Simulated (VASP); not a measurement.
# Fe (Im-3m) in VASP: further runs

The runs below take Fe through relaxation of cell and atoms, single point, with LDA.

All numbers are computed with VASP 6.6.1; they aren't measurements. Logs are shortened: lines on timing, memory, paths and dates and some standing lists are left out, and cuts for length are marked.

## (1) The cell of the first run

It takes space group Im-3m (No. 229, cubic). Conventional cell: a = 2.866 Å, b = 2.866 Å, c = 2.866 Å, α = 90.00°, β = 90.00°, γ = 90.00°. Within 3.3 Å of Fe (site symmetry m-3m) lie 14 Fe at 2.48 to 2.87 Å.

## (2) Relaxation of cell and atoms, LDA

File INCAR:

```
PREC = Accurate ; ENCUT = 600
EDIFF = 1E-6 ; ISMEAR = -1
SIGMA = 0.1 ; LREAL = F
LASPH = T ; NELM = 100
ALGO = Normal ; ISIF = 3
LWAVE = F ; LCHARG = F
GGA = CA ; IBRION = 2
NSW = 80 ; EDIFFG = -0.01
```

File KPOINTS:

```
regular mesh
0
Gamma
  15 15 15
```

File POSCAR:

```
Fe
1.0
   -1.4332500000      1.4332500000      1.4332500000
    1.4332500000     -1.4332500000      1.4332500000
    1.4332500000      1.4332500000     -1.4332500000
Fe
1
Direct
    0.0000000000      0.0000000000      0.0000000000
```

Potentials or basis: VASP PAW LDA potentials, release 64 (Fe).

Started as:

```console
$ cat potpaw_LDA.64/Fe/POTCAR > POTCAR
$ mpirun -np 1 vasp_std > vasp.out
```

OUTCAR:

```text
PREC = Accurate
   ENCUT = 600
   EDIFF = 1E-6
   ISMEAR = -1
   LREAL = F
   LASPH = T
   NELM = 100
   ISIF = 3
   GGA = CA
   IBRION = 2
   NSW = 80
   EDIFFG = -0.01

 ion  position               nearest neighbor table
   1  0.000  0.000  0.000-

  LATTYP: Found a body centered cubic cell.
 ALAT       =     2.8665000000

  Lattice vectors:

 A1 = (  -1.4332500000,   1.4332500000,   1.4332500000)
 A2 = (   1.4332500000,  -1.4332500000,   1.4332500000)
 A3 = (   1.4332500000,   1.4332500000,  -1.4332500000)

Analysis of symmetry for initial positions (statically):
=====================================================================
 Subroutine PRICEL returns:
 Original cell was already a primitive cell.

 Routine SETGRP: Setting up the symmetry group for a
 body centered cubic supercell.

 Subroutine GETGRP returns: Found 48 space group operations
 (whereof 48 operations were pure point group operations)
 out of a pool of 48 trial point group operations.

The static configuration has the point symmetry O_h .

Analysis of symmetry for dynamics (positions and initial velocities):
=====================================================================
 Subroutine PRICEL returns:
 Original cell was already a primitive cell.

 Routine SETGRP: Setting up the symmetry group for a
 body centered cubic supercell.

 Subroutine GETGRP returns: Found 48 space group operations
 (whereof 48 operations were pure point group operations)
 out of a pool of 48 trial point group operations.

The dynamic configuration has the point symmetry O_h .

 Subroutine INISYM returns: Found 48 space group operations
 (whereof 48 operations are pure point group operations),
 and found     1 'primitive' translations

----------------------------------------------------------------------------------------

                                     Primitive cell

  volume of cell :      11.7768

  direct lattice vectors                    reciprocal lattice vectors
    -1.433250000  1.433250000  1.433250000     0.000000000  0.348857492  0.348857492
     1.433250000 -1.433250000  1.433250000     0.348857492  0.000000000  0.348857492
     1.433250000  1.433250000 -1.433250000     0.348857492  0.348857492  0.000000000

  length of vectors
     2.482461820  2.482461820  2.482461820     0.493358996  0.493358996  0.493358996

  position of ions in fractional coordinates (direct lattice)
     0.000000000  0.000000000  0.000000000

  ion indices of the primitive-cell ions
   primitive index   ion index
                 1           1
[... 78 lines left out ...]
   ISIF   =      3    stress and relaxation
   ISYM   =      2    0-nonsym 1-usesym 2-fastsym
   POTIM  = 0.5000    time-step for ionic-motion
   TEBEG  =    0.0;   TEEND  =   0.0 temperature during run
   PSTRESS=    0.0 pullay stress
   NELECT =       8.0000    total number of electrons
   NUPDOWN=      -1.0000    fix difference up-down
   EMIN   =  10.00;   EMAX   =-10.00  energy-range for DOS
   EFERMI =   0.00;   METHOD = LEGACY
   ISMEAR =    -1;   SIGMA  =   0.10  broadening in eV -4-tet -1-fermi 0-gaus
   EFERMI_NEDOS =   21; number of points for ismear=-14 and -15
   IALGO  =     38    algorithm
   IMIX   =      4    mixing-type and parameters
     AMIX     =   0.40;   BMIX     =  1.00
     AMIX_MAG =   1.60;   BMIX_MAG =  1.00
  volume/ion in A,a.u.               =      11.78        79.47
  Fermi-wavevector in a.u.,A,eV,Ry     =   1.439117  2.719537 28.178465  2.071059
  Thomas-Fermi vector in A             =   2.558009
   LORBIT       =      0    0 simple, 1 ext, 2 COOP (PROOUT), +10 PAW based schemes
   GGA     = CA    functional components
   LHFCALC =     F    Hartree Fock is set to
   AEXX    =    0.0000 exact exchange contribution
   IVDW    =     0    specifies the selected vdW correction
   LEPSILON=     F    determine dielectric tensor
   LRPA    =     F    only Hartree local field effects (RPA)
 conjugate gradient relaxation of ions
 non-spin polarized calculation
  energy-cutoff  :      600.00
  volume of cell :       11.78
 maximum number of plane-waves:       406
   NGX =  9   NGY =  9   NGZ =  9

--------------------------------------- Ionic step        1  -------------------------------------------

 number of electron       7.9999998 magnetization

 Free energy of the ion-electron system (eV)
  ---------------------------------------------------
  ext. energy  EPLUGINS =         0.00000000
  ---------------------------------------------------
  free energy    TOTEN  =        -8.75682615 eV

  energy without entropy =       -8.63370058  energy(sigma->0) =       -8.69526337

------------------------ aborting loop because EDIFF is reached ----------------------------------------

  FORCE on cell =-STRESS in cart. coord.  units (eV):
  Direction    XX          YY          ZZ          XY          YZ          ZX
  --------------------------------------------------------------------------------------
  -------------------------------------------------------------------------------------
  Total       -2.7819557     -2.7819557     -2.7819557     -0.0000000     -0.0000000      0.0000000
  in kB     -378.4730383   -378.4730383   -378.4730383     -0.0000000     -0.0000000      0.0000000
  external PRESSURE =    -378.4730383 kB  Pullay stress =       0.0000000 kB
[... 22 lines left out ...]
--------------------------------------- Ionic step        2  -------------------------------------------

 number of electron       8.0000000 magnetization

 E-fermi :  10.8473     XC(G=0): -15.8092

 val. band max:       10.8425697162   @ k =   0.2000   0.1333   0.1333
 cond. band min:      10.8504482509   @ k =  -0.4667   0.4667   0.3333
 fundamental gap:      0.0078785347
 Fermi energy:        10.8473049147

 k-point     1 :       0.0000    0.0000    0.0000
  band No.  band energies     occupation
      1       0.1384      2.00000
      2       8.0282      2.00000
      3       8.0282      2.00000
      4       8.0282      2.00000
      5      10.7130      1.58590
      6      10.7130      1.58590
      7      39.7069      0.00000
      8      39.7069      0.00000
[... 357 lines left out ...]
--------------------------------------- Ionic step        5  -------------------------------------------

 number of electron       8.0000004 magnetization

 Free energy of the ion-electron system (eV)
  ---------------------------------------------------
  ext. energy  EPLUGINS =         0.00000000
  ---------------------------------------------------
  free energy    TOTEN  =        -9.03044681 eV

  energy without entropy =       -8.93495267  energy(sigma->0) =       -8.98269974

 E-fermi :   7.3497     XC(G=0): -14.2845

 val. band max:        7.3473035139   @ k =   0.2000   0.0000   0.0000
 cond. band min:       7.3522445276   @ k =   0.2000   0.1333   0.1333
 fundamental gap:      0.0049410137
 Fermi energy:         7.3496849977

 k-point     1 :       0.0000    0.0000    0.0000
  band No.  band energies     occupation
      1      -1.8791      2.00000
      2       5.3878      2.00000
      3       5.3878      2.00000
      4       5.3878      2.00000
      5       7.2874      1.30194
      6       7.2874      1.30194
      7      33.7285      0.00000
      8      33.7285      0.00000
[... 281 lines left out ...]
  FREE ENERGIE OF THE ION-ELECTRON SYSTEM (eV)
  ---------------------------------------------------
  free  energy   TOTEN  =        -9.0304468090 eV

  energy  without entropy=       -8.9349526662  energy(sigma->0) =       -8.98269974

 reached required accuracy - stopping structural energy minimisation
```

Run time: 30 s. Hardware: 1 thread of Intel Xeon Platinum 8488C (Sapphire Rapids), shared host; peak memory 0.13 GiB.

What came out:

```
Free energy                            : -9.0304 eV
Relaxed volume                         : 9.82 Å³/atom
Relaxed cell                           : a = 2.337 Å, b = 2.337 Å, c = 2.337 Å, α = 109.47°, β = 109.47°, γ = 109.47°
Space group after relaxing (to 0.05 Å) : Im-3m (No. 229)
Energy gained by relaxing              : 273.6 meV/atom
Ionic steps                            : 5
Pressure after relaxing                : 0.1 GPa
Band gap on the k mesh                 : zero (band 4 reaches 8.43 eV, above the bottom of band 5 at 6.34 eV)
```

The path:
| step | energy change (eV) | largest force (eV/Å) | pressure (GPa) | volume (Å³) |
| --- | --- | --- | --- | --- |
| 1 | 0.0000 | 0.0000 | -37.85 | 11.78 |
| 2 | 0.4999 | 0.0000 | 143.02 | 7.64 |
| 3 | -0.2721 | 0.0000 | -3.85 | 9.95 |
| 4 | -0.2735 | 0.0000 | -1.32 | 9.87 |
| 5 | -0.2736 | 0.0000 | 0.12 | 9.82 |

Final structure:
```yaml
crystal:
  lattice:
    - [-1.34912, 1.34912, 1.34912]
    - [1.34912, -1.34912, 1.34912]
    - [1.34912, 1.34912, -1.34912]
  atoms:
    - { symbol: Fe, position: [0.00000, 0.00000, 0.00000] }
```

Caveat: the volume moved by over 15 % at a fixed basis, so the end points are rough; the volume moved by -17 % from the deposited cell, more than functionals usually miss; the run has no spin polarisation.

## (3) Single point, LDA (volume scaled by 0.88)

File INCAR:

```
PREC     = Accurate       # precision mode
ENCUT    = 520            # plane-wave cutoff, eV
EDIFF    = 1E-7           # SCF threshold, eV
ISMEAR   = -1             # smearing method
SIGMA    = 0.1            # smearing width, eV
LREAL    = F              # projectors in reciprocal space
LASPH    = T              # aspherical terms in the spheres
NELM     = 100            # most SCF steps
ALGO     = Normal         # electronic algorithm
ISIF     = 2              # what is computed and relaxed
LWAVE    = F              # write WAVECAR
LCHARG   = F              # write CHGCAR
GGA      = CA             # functional
NBANDS   = 10             # bands
```

File KPOINTS:

```
regular mesh
0
Gamma
  27 27 27
```

File POSCAR:

```
Fe
1.0
   -1.2935135417      1.2935135417      1.2935135417
    1.2935135417     -1.2935135417      1.2935135417
    1.2935135417      1.2935135417     -1.2935135417
Fe
1
Direct
    0.0000000000      0.0000000000      0.0000000000
```

Potentials or basis: VASP PAW LDA potentials, release 64 (Fe).

Started as:

```console
$ cat potpaw_LDA.64/Fe/POTCAR > POTCAR
$ mpirun -np 1 vasp_std > vasp.out
```

Run time: 29 s. Hardware: 1 thread of Intel Xeon Platinum 8488C (Sapphire Rapids), shared host; peak memory 0.15 GiB.

It converged, with:

```
Free energy            : -8.8509 eV
Pressure               : 54.6 GPa
Band gap on the k mesh : zero (band 4 reaches 10.38 eV, above the bottom of band 5 at 7.57 eV)
```

Levels at points of the mesh, in eV from the Fermi level:
```tsv
k point	band 1	band 2	band 3	band 4	band 5	band 6	band 7	band 8
(0.00, 0.00, 0.00)	-9.99	-2.36	-2.36	-2.36	-0.09	-0.09	27.63	27.63
```

Caveat: the cell differs from its parent crystal (volume scaled by 0.88); the run has no spin polarisation.

## (4) Single point, LDA (volume scaled by 0.92)

File INCAR:

```
SYSTEM = Fe
PREC = Accurate
ENCUT = 520
EDIFF = 1E-7
ISMEAR = -1
SIGMA = 0.1
LREAL = .FALSE.
LASPH = .TRUE.
NELM = 100
ALGO = Normal
ISIF = 2
LWAVE = .FALSE.
LCHARG = .FALSE.
GGA = CA
NBANDS = 10
```

File KPOINTS:

```
regular mesh
0
G
  27 27 27
  0 0 0
```

File POSCAR:

```
Fe
1.0
   -1.3128225607      1.3128225607      1.3128225607
    1.3128225607     -1.3128225607      1.3128225607
    1.3128225607      1.3128225607     -1.3128225607
Fe
1
Direct
    0.0000000000      0.0000000000      0.0000000000
```

Started as:

```console
$ cat potpaw_LDA.64/Fe/POTCAR > POTCAR
$ mpirun -np 1 vasp_std > vasp.out
```

Wall time 27 s (1 thread of Intel Xeon Platinum 8488C (Sapphire Rapids), shared host); peak memory 0.16 GiB.

The run converged. Its results:

```
Free energy            : -8.9562 eV
Pressure               : 32.1 GPa
Band gap on the k mesh : zero (band 4 reaches 9.69 eV, above the bottom of band 5 at 7.07 eV)
```

Levels at points of the mesh, in eV from the Fermi level:
| k point | band 2 | band 3 | band 4 | band 5 | band 6 | band 7 |
| --- | --- | --- | --- | --- | --- | --- |
| (0.00, 0.00, 0.00) | -2.21 | -2.21 | -2.21 | -0.08 | -0.08 | 27.19 |

Caveat: the cell differs from its parent crystal (volume scaled by 0.92); the run has no spin polarisation.

## (5) Single point, LDA (volume scaled by 0.96)

File INCAR:

```
PREC     = Accurate       # precision mode
ENCUT    = 520            # plane-wave cutoff, eV
EDIFF    = 1E-6           # SCF threshold, eV
ISMEAR   = -1             # smearing method
SIGMA    = 0.1            # smearing width, eV
LREAL    = False          # projectors in reciprocal space
LASPH    = True           # aspherical terms in the spheres
NELM     = 100            # most SCF steps
ALGO     = Normal         # electronic algorithm
ISIF     = 2              # what is computed and relaxed
LWAVE    = False          # write WAVECAR
LCHARG   = False          # write CHGCAR
NBANDS   = 10             # bands
```

File KPOINTS:

```
Automatic mesh
0
Gamma
  27 27 27
```

File POSCAR:

```
Fe
1.0
   -1.3315797029      1.3315797029      1.3315797029
    1.3315797029     -1.3315797029      1.3315797029
    1.3315797029      1.3315797029     -1.3315797029
Fe
1
Direct
    0.0000000000      0.0000000000      0.0000000000
```

Potentials or basis: VASP PAW LDA potentials, release 64 (Fe).

Started as:

```console
$ cat potpaw_LDA.64/Fe/POTCAR > POTCAR
$ mpirun -np 1 vasp_std > vasp.out
```

OUTCAR:

```text
PREC = Accurate
   ENCUT = 520
   EDIFF = 1E-6
   ISMEAR = -1
   LREAL = False
   LASPH = True
   NELM = 100
   ISIF = 2

 ion  position               nearest neighbor table
   1  0.000  0.000  0.000-

  LATTYP: Found a body centered cubic cell.
 ALAT       =     2.6631594058

  Lattice vectors:

 A1 = (  -1.3315797029,   1.3315797029,   1.3315797029)
 A2 = (   1.3315797029,  -1.3315797029,   1.3315797029)
 A3 = (   1.3315797029,   1.3315797029,  -1.3315797029)

Analysis of symmetry for initial positions (statically):
=====================================================================
 Subroutine PRICEL returns:
 Original cell was already a primitive cell.

 Routine SETGRP: Setting up the symmetry group for a
 body centered cubic supercell.

 Subroutine GETGRP returns: Found 48 space group operations
 (whereof 48 operations were pure point group operations)
 out of a pool of 48 trial point group operations.

The static configuration has the point symmetry O_h .

Analysis of symmetry for dynamics (positions and initial velocities):
=====================================================================
 Subroutine PRICEL returns:
[... 156 lines left out ...]

 val. band max:        7.8377520155   @ k =   0.1852   0.0370   0.0370
 cond. band min:       7.8414731426   @ k =   0.3704   0.2593   0.0000
 fundamental gap:      0.0037211271
 Fermi energy:         7.8403891763

 k-point     1 :       0.0000    0.0000    0.0000
  band No.  band energies     occupation
      1      -1.6234      2.00000
      2       5.7637      2.00000
      3       5.7637      2.00000
      4       5.7637      2.00000
      5       7.7700      1.33800
      6       7.7700      1.33800
      7      34.6088      0.00000
      8      34.6088      0.00000
      9      34.6088      0.00000
     10      41.1884      0.00000
[... 287 lines left out ...]
 k-point    24 :       0.3704    0.0370    0.0000
  band No.  band energies     occupation
      1       2.2543      2.00000
      2       4.4103      2.00000
      3       6.7517      1.99996
      4       7.7288      1.50653
      5       8.0885      0.15439
      6       9.0659      0.00001
      7      19.9732      0.00000
      8      28.3245      0.00000
      9      31.9189      0.00000
     10      34.8128      0.00000

 [... further k-points ...]
[... 5 lines left out ...]
  --------------------------------------------------------------------------------------
  -------------------------------------------------------------------------------------
  Total        0.8323395      0.8323395      0.8323395     -0.0000000     -0.0000000      0.0000000
  in kB      141.2048500    141.2048500    141.2048500     -0.0000000     -0.0000000      0.0000000
  external PRESSURE =     141.2048500 kB  Pullay stress =       0.0000000 kB

 VOLUME and BASIS-vectors are now :
 -----------------------------------------------------------------------------
  energy-cutoff  :      520.00
  volume of cell :        9.44
      direct lattice vectors                 reciprocal lattice vectors
    -1.331579703  1.331579703  1.331579703     0.000000000  0.375493858  0.375493858
     1.331579703 -1.331579703  1.331579703     0.375493858  0.000000000  0.375493858
     1.331579703  1.331579703 -1.331579703     0.375493858  0.375493858  0.000000000

 POSITION                                       TOTAL-FORCE (eV/Angst)
 -----------------------------------------------------------------------------------
      0.00000      0.00000      0.00000         0.000000      0.000000      0.000000
 -----------------------------------------------------------------------------------
    total drift:                                0.000000      0.000000      0.000000

  FREE ENERGIE OF THE ION-ELECTRON SYSTEM (eV)
  ---------------------------------------------------
  free  energy   TOTEN  =        -9.0121253572 eV

  energy  without entropy=       -8.9203060277  energy(sigma->0) =       -8.96621569
```

OSZICAR:

```text
N       E                     dE             d eps       ncg     rms          rms(c)
DAV:   1     0.151882214902E+02    0.15188E+02   -0.43964E+03 12058   0.112E+03
DAV:   2    -0.992586915046E+01   -0.25114E+02   -0.23778E+02 11342   0.135E+02
DAV:   3    -0.104281728142E+02   -0.50230E+00   -0.49803E+00 12314   0.237E+01
DAV:   4    -0.104302806600E+02   -0.21078E-02   -0.21075E-02 12138   0.139E+00
DAV:   5    -0.104302965925E+02   -0.15933E-04   -0.15934E-04 12248   0.118E-01    0.139E+01
DAV:   6    -0.910913704851E+01    0.13212E+01   -0.94573E+00 12076   0.524E+01    0.161E+00
DAV:   7    -0.903609867276E+01    0.73038E-01   -0.32534E-01 12350   0.980E+00    0.124E+00
DAV:   8    -0.901554807897E+01    0.20551E-01   -0.12564E-02 16578   0.940E-01    0.394E-01
DAV:   9    -0.901210235910E+01    0.34457E-02   -0.14914E-03 11816   0.423E-01    0.440E-02
DAV:  10    -0.901212565736E+01   -0.23298E-04   -0.13711E-05 12684   0.347E-02    0.185E-02
DAV:  11    -0.901212535716E+01    0.30020E-06   -0.37205E-07  6644   0.583E-03
   1 F= -.90121254E+01 E0= -.89662157E+01  d E =-.918193E-01
```

Wall time 27 s (1 thread of Intel Xeon Platinum 8488C (Sapphire Rapids), shared host); peak memory 0.16 GiB.

Results:

```yaml
Free_energy: -9.0121 eV
Pressure: 14.1 GPa
Band_gap_on_the_k_mesh: zero (band 4 reaches 9.06 eV, above the bottom of band 5 at 6.61 eV)
```

Caveat: the cell differs from its parent crystal (volume scaled by 0.96); the run has no spin polarisation.

## (6) The runs side by side

```csv
task,cell,k mesh,cutoff (eV),gap on the mesh (eV),pressure (GPa)
relaxation of cell and atoms,"relaxed from a = 2.482 Å, angles 109.5°, 1 atom",15 × 15 × 15,600,none,0.1
single point,"a = 2.240 Å, angles 109.5°, 1 atom",27 × 27 × 27,520,none,54.6
single point,"a = 2.274 Å, angles 109.5°, 1 atom",27 × 27 × 27,520,none,32.1
single point,"a = 2.306 Å, angles 109.5°, 1 atom",27 × 27 × 27,520,none,14.1
```

Alike in all rows: level LDA; potentials or basis VASP PAW LDA potentials, release 64 (Fe); no spin polarisation; smearing fermi-dirac 0.1 eV.

Caveats: the run has no spin polarisation; the volume moved by over 15 % at a fixed basis, so the end points are rough (some runs); the volume moved by -17 % from the deposited cell, more than functionals usually miss (some runs).

Total energies depend on the potentials used, so only differences within one code and one set of settings carry meaning.
